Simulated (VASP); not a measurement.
Set up this calculation in VASP 6.6.1, as the native input.

```yaml
Task: single point
Functional: r2SCAN
Potentials_or_basis: VASP PAW PBE potentials, release 64 (Ni)
Cutoff: 520 eV
k_mesh: 12 × 12 × 6
Occupations: fermi-dirac, width 0.05 eV
Spin: no spin polarisation
Dipole_correction: no
Further_INCAR_settings: ALGO = Normal; EDIFF = 1e-06; NBANDS = 17
```

Ni:

```
CELL_PARAMETERS angstrom
0.00000 1.76598 1.76598
1.76598 0.00000 1.76598
3.53196 3.53196 0.00000
ATOMIC_POSITIONS crystal
Ni 0.00000 0.00000 0.00000
Ni 0.00000 0.00000 0.50000
```

These files were run (other wordings do the same):

POSCAR

```
Ni
1.0
    0.0000000000      1.7659800000      1.7659800000
    1.7659800000      0.0000000000      1.7659800000
    3.5319600000      3.5319600000      0.0000000000
Ni
2
Direct
    0.0000000000      0.0000000000      0.0000000000
    0.0000000000      0.0000000000      0.5000000000
```

INCAR.step1

```
SYSTEM = Ni
PREC     = Accurate       ! precision mode
ENCUT    = 520            ! plane-wave cutoff, eV
ISMEAR   = -1             ! smearing method
SIGMA    = 0.05           ! smearing width, eV
LREAL    = .False.        ! projectors in reciprocal space
LASPH    = .True.         ! aspherical terms in the spheres
NELM     = 100            ! most SCF steps
NBANDS   = 17             ! bands
GGA      = PE             ! functional
ALGO     = Normal         ! electronic algorithm
EDIFF    = 1E-4           ! SCF threshold, eV
LWAVE    = .True.         ! write WAVECAR
LCHARG   = .False.        ! write CHGCAR
```

INCAR.step2

```
SYSTEM = Ni
PREC     = Accurate       ! precision mode
ENCUT    = 520            ! plane-wave cutoff, eV
EDIFF    = 1E-6           ! SCF threshold, eV
ISMEAR   = -1             ! smearing method
SIGMA    = 0.05           ! smearing width, eV
LREAL    = .False.        ! projectors in reciprocal space
LASPH    = .True.         ! aspherical terms in the spheres
NELM     = 100            ! most SCF steps
ALGO     = Normal         ! electronic algorithm
ISIF     = 2              ! what is computed and relaxed
LWAVE    = .False.        ! write WAVECAR
LCHARG   = .False.        ! write CHGCAR
METAGGA  = R2SCAN         ! meta-GGA
LMIXTAU  = .True.       
NBANDS   = 17             ! bands
ISTART   = 1
```

KPOINTS

```
regular mesh
0
Gamma
  12 12 6
  0 0 0
```

Potentials or basis: VASP PAW PBE potentials, release 64 (Ni).

Run with:

```bash
$ cat potpaw_PBE.64/Ni/POTCAR > POTCAR
$ cp INCAR.step1 INCAR
$ mpirun -np 1 vasp_std > vasp.out
$ cp INCAR.step2 INCAR
$ mpirun -np 1 vasp_std > vasp.out
```

It gave:

- Pressure: -11.1 GPa
- Band gap on the k mesh: zero (bands 10 and 11 overlap by 0.88 eV)

Caveat: the cell stands under tension; the PAW data sets were made with another functional, which shifts forces and pressure a little; the run has no spin polarisation.

It took 85 s on 1 thread of Intel(R) Xeon(R) 6975P-C (Granite Rapids), with other jobs on the host, peak memory 0.16 GiB.
